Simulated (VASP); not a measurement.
# Te3Mo (P6/mmm) in VASP: single point with PBE+U

Aim: the single point of Te3Mo with PBE+U.

Everything below comes from runs of VASP 6.6.1. Logs are shortened: lines on timing, memory, paths and dates and some standing lists are left out, and cuts for length are marked.

### Step 1. The cell of the first run

It takes space group P6/mmm (No. 191, hexagonal). The conventional cell has a = 10.032 Å, b = 10.032 Å, c = 5.158 Å, α = 90.00°, β = 90.00°, γ = 120.00°. Within 3.4 Å of Mo (site symmetry mmm) lie 6 Te at 2.58 Å. Within 3.4 Å of Te (site symmetry mm2) lie 2 Mo at 2.58 Å. Te (site symmetry mmm) has 2 Mo at 2.58 Å within 3.4 Å.

### Step 2. Single point, PBE+U

INCAR

```
SYSTEM = Te3Mo
ALGO = Normal ; EDIFF = 1E-6
ENCUT = 520 ; GGA = PE
ISIF = 2 ; ISMEAR = 0
LASPH = .TRUE. ; LCHARG = .FALSE.
LDAU = .TRUE. ; LDAUJ = 0 0
LDAUL = 2 -1 ; LDAUPRINT = 1
LDAUTYPE = 2 ; LDAUU = 4.38 0
LMAXMIX = 4 ; LREAL = .FALSE.
LWAVE = .FALSE. ; NBANDS = 60
NELM = 150 ; PREC = Accurate
SIGMA = 0.1
```

KPOINTS

```
k-points
0
G
  3 3 4
  0 0 0
```

POSCAR

```
Te3Mo
1.0
   10.0320634341      0.0000000000      0.0000000000
   -5.0160317170      8.6880217863      0.0000000000
    0.0000000000      0.0000000000      5.1582447580
Mo Te
3 9
Direct
    0.5000000000      0.5000000000      0.0000000000
    0.0000000000      0.5000000000      0.0000000000
    0.5000000000      0.0000000000      0.0000000000
    0.2142446474      0.4284892949      0.0000000000
    0.5715107051      0.7857553526      0.0000000000
    0.7857553526      0.5715107051      0.0000000000
    0.7857553526      0.2142446474      0.0000000000
    0.0000000000      0.5000000000      0.5000000000
    0.5000000000      0.0000000000      0.5000000000
    0.5000000000      0.5000000000      0.5000000000
    0.2142446474      0.7857553526      0.0000000000
    0.4284892949      0.2142446474      0.0000000000
```

Potentials or basis: VASP PAW PBE potentials, release 64 (Mo_sv, Te).

Command:

```bash
$ cat potpaw_PBE.64/Mo_sv/POTCAR potpaw_PBE.64/Te/POTCAR > POTCAR
$ mpirun -np 1 vasp_std > vasp.out
```

OUTCAR:

```text
SYSTEM = Te3Mo
   EDIFF = 1E-6
   ENCUT = 520
   GGA = PE
   ISIF = 2
   ISMEAR = 0
   LASPH = .TRUE.
   LREAL = .FALSE.
   NELM = 150
   PREC = Accurate

 ion  position               nearest neighbor table
   1  0.500  0.500  0.000-  10 2.58  10 2.58  12 2.58   5 2.58   6 2.58   4 2.58
   2  0.000  0.500  0.000-   8 2.58   8 2.58   4 2.58   6 2.58  11 2.58   7 2.58
   3  0.500  0.000  0.000-   9 2.58   9 2.58  12 2.58   5 2.58   7 2.58  11 2.58
   4  0.214  0.428  0.000-   2 2.58   1 2.58  11 3.58   5 3.58   8 3.65   8 3.65  10 3.65  10 3.65

   5  0.572  0.786  0.000-   3 2.58   1 2.58  11 3.58   4 3.58   9 3.65   9 3.65  10 3.65  10 3.65
[... 5 lines left out ...]
   8  0.000  0.500  0.500-   2 2.58   2 2.58   6 3.65   4 3.65   4 3.65   6 3.65  11 3.65   7 3.65
                             7 3.65  11 3.65
   9  0.500  0.000  0.500-   3 2.58   3 2.58  12 3.65   5 3.65   5 3.65  12 3.65   7 3.65   7 3.65
                            11 3.65  11 3.65
  10  0.500  0.500  0.500-   1 2.58   1 2.58  12 3.65   5 3.65   5 3.65  12 3.65   4 3.65   4 3.65
                             6 3.65   6 3.65
  11  0.214  0.786  0.000-   2 2.58   3 2.58   4 3.58   5 3.58   8 3.65   8 3.65   9 3.65   9 3.65

  12  0.428  0.214  0.000-   3 2.58   1 2.58   7 3.58   6 3.58   9 3.65   9 3.65  10 3.65  10 3.65

  LATTYP: Found a hexagonal cell.
 ALAT       =    10.0320634341
 C/A-ratio  =     0.5141758514

  Lattice vectors:

 A1 = (  10.0320634341,   0.0000000000,   0.0000000000)
 A2 = (  -5.0160317170,   8.6880217863,   0.0000000000)
 A3 = (   0.0000000000,   0.0000000000,   5.1582447580)

Analysis of symmetry for initial positions (statically):
=====================================================================
 Subroutine PRICEL returns:
 Original cell was already a primitive cell.

 Routine SETGRP: Setting up the symmetry group for a
 hexagonal supercell.

 Subroutine GETGRP returns: Found 24 space group operations
 (whereof 24 operations were pure point group operations)
 out of a pool of 24 trial point group operations.

The static configuration has the point symmetry D_6h.

Analysis of symmetry for dynamics (positions and initial velocities):
=====================================================================
 Subroutine PRICEL returns:
 Original cell was already a primitive cell.

 Routine SETGRP: Setting up the symmetry group for a
 hexagonal supercell.

 Subroutine GETGRP returns: Found 24 space group operations
 (whereof 24 operations were pure point group operations)
 out of a pool of 24 trial point group operations.

The dynamic configuration has the point symmetry D_6h.

 Subroutine INISYM returns: Found 24 space group operations
 (whereof 24 operations are pure point group operations),
 and found     1 'primitive' translations

----------------------------------------------------------------------------------------

                                     Primitive cell

  volume of cell :     449.5863

  direct lattice vectors                    reciprocal lattice vectors
    10.032063434  0.000000000  0.000000000     0.099680390  0.057550500  0.000000000
    -5.016031717  8.688021786  0.000000000     0.000000000  0.115101001  0.000000000
     0.000000000  0.000000000  5.158244758     0.000000000  0.000000000  0.193864395

  length of vectors
    10.032063434 10.032063434  5.158244758     0.115101001  0.115101001  0.193864395

  position of ions in fractional coordinates (direct lattice)
[... 70 lines left out ...]
   ions per type =               3   9
   NGX,Y,Z   is equivalent  to a cutoff of  13.26, 13.26, 12.89 a.u.
   NGXF,Y,Z  is equivalent  to a cutoff of  26.51, 26.51, 25.78 a.u.
 SYSTEM =  Te3Mo
   PREC   = accura    normal or accurate (medium, high low for compatibility)
   ISTART =      0    job   : 0-new  1-cont  2-samecut
   ICHARG =      2    charge: 1-file 2-atom 10-const
   ISPIN  =      1    spin polarized calculation?
   LNONCOLLINEAR =      F non collinear calculations
   LSORBIT =      F    spin-orbit coupling
   LASPH  =      T    aspherical Exc in radial PAW
   ENCUT  =  520.0 eV  38.22 Ry    6.18 a.u.  18.65 18.65  9.59*2*pi/ulx,y,z
   NELM   =    150;   NELMIN=  2; NELMDL= -5     # of ELM steps
   EDIFF  = 0.1E-05   stopping-criterion for ELM
   LREAL  =      F    real-space projection
   EDIFFG = 0.1E-04   stopping-criterion for IOM
   NSW    =      0    number of steps for IOM
   IBRION =     -1    ionic relax: 0-MD 1-quasi-New 2-CG
   NFREE  =      0    steps in history (QN), initial steepest desc. (CG)
   ISIF   =      2    stress and relaxation
   ISYM   =      2    0-nonsym 1-usesym 2-fastsym
   POTIM  = 0.5000    time-step for ionic-motion
   TEBEG  =    0.0;   TEEND  =   0.0 temperature during run
   PSTRESS=    0.0 pullay stress
   NELECT =      96.0000    total number of electrons
   NUPDOWN=      -1.0000    fix difference up-down
   EMIN   =  10.00;   EMAX   =-10.00  energy-range for DOS
   EFERMI =   0.00;   METHOD = LEGACY
   ISMEAR =     0;   SIGMA  =   0.10  broadening in eV -4-tet -1-fermi 0-gaus
   EFERMI_NEDOS =   21; number of points for ismear=-14 and -15
   IALGO  =     38    algorithm
   IMIX   =      4    mixing-type and parameters
     AMIX     =   0.40;   BMIX     =  1.00
     AMIX_MAG =   1.60;   BMIX_MAG =  1.00
  volume/ion in A,a.u.               =      37.47       252.83
  Fermi-wavevector in a.u.,A,eV,Ry     =   0.978500  1.849097 13.027067  0.957462
  Thomas-Fermi vector in A             =   2.109280
   LORBIT       =      0    0 simple, 1 ext, 2 COOP (PROOUT), +10 PAW based schemes
 LDA+U is selected, type is set to LDAUTYPE =  2
   angular momentum for each species LDAUL =     2   -1
   U (eV)           for each species LDAUU =   4.4  0.0
   J (eV)           for each species LDAUJ =   0.0  0.0
   GGA     = PE    functional components
   LHFCALC =     F    Hartree Fock is set to
   AEXX    =    0.0000 exact exchange contribution
   IVDW    =     0    specifies the selected vdW correction
   LEPSILON=     F    determine dielectric tensor
   LRPA    =     F    only Hartree local field effects (RPA)
 non-spin polarized calculation
 Gauss-broadening in eV      SIGMA  =   0.10
  energy-cutoff  :      520.00
  volume of cell :      449.59
 maximum number of plane-waves:     12140
 NGX is ok and might be reduce to    80
   NGX = 37   NGY = 37   NGZ = 19

atom =   1  type =  1  l = 2

 onsite density matrix

spin component  1
[... 83 lines left out ...]
  o =  0.3489  v = -0.0000  0.0000 -0.0000 -1.0000 -0.0000  0.0000  0.0000  0.0000  0.0000  0.0000      0.0000  0.0000  0.0000  0.0000  0.0000  0.0000  0.0000  0.0000  0.0000  0.0000
  o =  0.3489  v =  0.0000  0.0000  0.0000  0.0000  0.0000 -0.0000  0.0000 -0.0000 -1.0000 -0.0000      0.0000  0.0000  0.0000  0.0000  0.0000  0.0000  0.0000  0.0000  0.0000  0.0000
  o =  0.3707  v = -0.0000 -0.0000 -0.4019  0.0000 -0.9157  0.0000  0.0000  0.0000  0.0000  0.0000      0.0000  0.0000  0.0000  0.0000  0.0000  0.0000  0.0000  0.0000  0.0000  0.0000
  o =  0.3707  v =  0.0000  0.0000  0.0000  0.0000  0.0000 -0.0000 -0.0000 -0.4019  0.0000 -0.9157      0.0000  0.0000  0.0000  0.0000  0.0000  0.0000  0.0000  0.0000  0.0000  0.0000
  o =  0.3707  v =  0.0000 -1.0000  0.0000 -0.0000  0.0000  0.0000  0.0000  0.0000  0.0000  0.0000      0.0000  0.0000  0.0000  0.0000  0.0000  0.0000  0.0000  0.0000  0.0000  0.0000
  o =  0.3707  v =  0.0000  0.0000  0.0000  0.0000  0.0000  0.0000 -1.0000  0.0000 -0.0000  0.0000      0.0000  0.0000  0.0000  0.0000  0.0000  0.0000  0.0000  0.0000  0.0000  0.0000
  o =  0.4543  v =  0.0000  0.0000  0.0000  0.0000  0.0000 -0.0000  0.0000 -0.9157 -0.0000  0.4019      0.0000  0.0000  0.0000  0.0000  0.0000  0.0000  0.0000  0.0000  0.0000  0.0000
  o =  0.4543  v = -0.0000  0.0000 -0.9157 -0.0000  0.4019  0.0000  0.0000  0.0000  0.0000  0.0000      0.0000  0.0000  0.0000  0.0000  0.0000  0.0000  0.0000  0.0000  0.0000  0.0000
  o =  0.4866  v = -1.0000 -0.0000  0.0000  0.0000 -0.0000  0.0000  0.0000  0.0000  0.0000  0.0000      0.0000  0.0000  0.0000  0.0000  0.0000  0.0000  0.0000  0.0000  0.0000  0.0000
  o =  0.4866  v =  0.0000  0.0000  0.0000  0.0000  0.0000 -1.0000 -0.0000  0.0000  0.0000 -0.0000      0.0000  0.0000  0.0000  0.0000  0.0000  0.0000  0.0000  0.0000  0.0000  0.0000

 number of electron      95.9999993 magnetization

 Free energy of the ion-electron system (eV)
  ---------------------------------------------------
  ext. energy  EPLUGINS =         0.00000000
  ---------------------------------------------------
  free energy    TOTEN  =       -39.26492361 eV

  energy without entropy =      -39.20803422  energy(sigma->0) =      -39.23647892

 E-fermi :   4.3526     XC(G=0):  -8.0079

 val. band max:        4.2494888557   @ k =   0.3333   0.3333   0.0000
 cond. band min:       4.3642937497   @ k =   0.3333   0.3333   0.0000
 fundamental gap:      0.1148048940
 Fermi energy:         4.3526139482

 k-point     1 :       0.0000    0.0000    0.0000
  band No.  band energies     occupation
      1     -57.6236      2.00000
      2     -57.6236      2.00000
      3     -57.6232      2.00000
      4     -31.8933      2.00000
      5     -31.8926      2.00000
      6     -31.8926      2.00000
[... 556 lines left out ...]
     59       6.6384      0.00000
     60       7.1264      0.00000

------------------------ aborting loop because EDIFF is reached ----------------------------------------

  FORCE on cell =-STRESS in cart. coord.  units (eV):
  Direction    XX          YY          ZZ          XY          YZ          ZX
  --------------------------------------------------------------------------------------
  -------------------------------------------------------------------------------------
  Total       20.9603495     20.9603495     23.6931670      0.0000000      0.0000000      0.0000000
  in kB       74.6957661     74.6957661     84.4346256      0.0000000      0.0000000      0.0000000
  external PRESSURE =      77.9420526 kB  Pullay stress =       0.0000000 kB

 VOLUME and BASIS-vectors are now :
 -----------------------------------------------------------------------------
  energy-cutoff  :      520.00
  volume of cell :      449.59
      direct lattice vectors                 reciprocal lattice vectors
    10.032063434  0.000000000  0.000000000     0.099680390  0.057550500  0.000000000
    -5.016031717  8.688021786  0.000000000     0.000000000  0.115101001  0.000000000
     0.000000000  0.000000000  5.158244758     0.000000000  0.000000000  0.193864395

 POSITION                                       TOTAL-FORCE (eV/Angst)
 -----------------------------------------------------------------------------------
      2.50802      4.34401      0.00000        -0.000000      0.000000      0.000000
     -2.50802      4.34401      0.00000        -0.000000      0.000000      0.000000
      5.01603      0.00000      0.00000        -0.000000      0.000000      0.000000
     -0.00000      3.72272      0.00000        -0.000000     -0.868487     -0.000000
      1.79206      6.82666      0.00000         0.752132      0.434244      0.000000
      5.01603      4.96530      0.00000         0.000000      0.868487      0.000000
      6.80809      1.86136      0.00000         0.752132     -0.434244      0.000000
     -2.50802      4.34401      2.57912        -0.000000      0.000000      0.000000
      5.01603      0.00000      2.57912        -0.000000      0.000000      0.000000
      2.50802      4.34401      2.57912        -0.000000      0.000000      0.000000
     -1.79206      6.82666      0.00000        -0.752132      0.434244      0.000000
      3.22397      1.86136      0.00000        -0.752132     -0.434244      0.000000
 -----------------------------------------------------------------------------------
    total drift:                                0.000000     -0.000000      0.000000

  FREE ENERGIE OF THE ION-ELECTRON SYSTEM (eV)
  ---------------------------------------------------
  free  energy   TOTEN  =       -39.2649236102 eV

  energy  without entropy=      -39.2080342210  energy(sigma->0) =      -39.23647892
```

Wall time 10 min (1 thread of AMD EPYC 7R43 (Zen 3), shared host); peak memory 0.6 GiB.

What came out:

| Item | Value |
| --- | --- |
| Free energy | -39.2649 eV |
| Pressure | 7.8 GPa |
| Largest force | 0.868 eV/Å |
| Band gap on the k mesh | zero (bands 48 and 49 overlap by 0.77 eV) |

Forces on the atoms (eV/Å):
```
Mo   0.000  0.000  0.000
Mo   0.000  0.000  0.000
Mo   0.000  0.000  0.000
Te   0.000 -0.868  0.000
Te   0.752  0.434  0.000
Te   0.000  0.868  0.000
Te   0.752 -0.434  0.000
Te   0.000  0.000  0.000
Te   0.000  0.000  0.000
Te   0.000  0.000  0.000
Te  -0.752  0.434  0.000
Te  -0.752 -0.434  0.000
```

Levels at points of the mesh, in eV from the Fermi level:
```
           k point  band 44  band 45  band 46  band 47  band 48  band 49  band 50  band 51  band 52  band 53
(0.00, 0.00, 0.00)    -0.89    -0.89    -0.54    -0.54    -0.40    -0.40    -0.38    -0.12     0.16     0.16
(0.00, 0.00, 0.50)    -0.30    -0.30    -0.29    -0.29     0.37     0.60     0.72     0.72     0.89     0.98
```

Eigenvalues of the final occupation matrices:
| site | spin | trace | eigenvalues |
| --- | --- | --- | --- |
| site 1 d | 1 | 2.03 | 0.35 0.37 0.37 0.45 0.49 |
| site 1 d | 2 | 2.03 | 0.35 0.37 0.37 0.45 0.49 |
| site 2 d | 1 | 2.03 | 0.35 0.37 0.37 0.45 0.49 |
| site 2 d | 2 | 2.03 | 0.35 0.37 0.37 0.45 0.49 |
| site 3 d | 1 | 2.03 | 0.35 0.37 0.37 0.45 0.49 |
| site 3 d | 2 | 2.03 | 0.35 0.37 0.37 0.45 0.49 |

Caveat: the cell stands under pressure; spin-orbit coupling is left out, which moves the levels of the heavy elements; U without spin polarisation on a metal has little footing; the U is typed as a test and isn't derived for this compound.
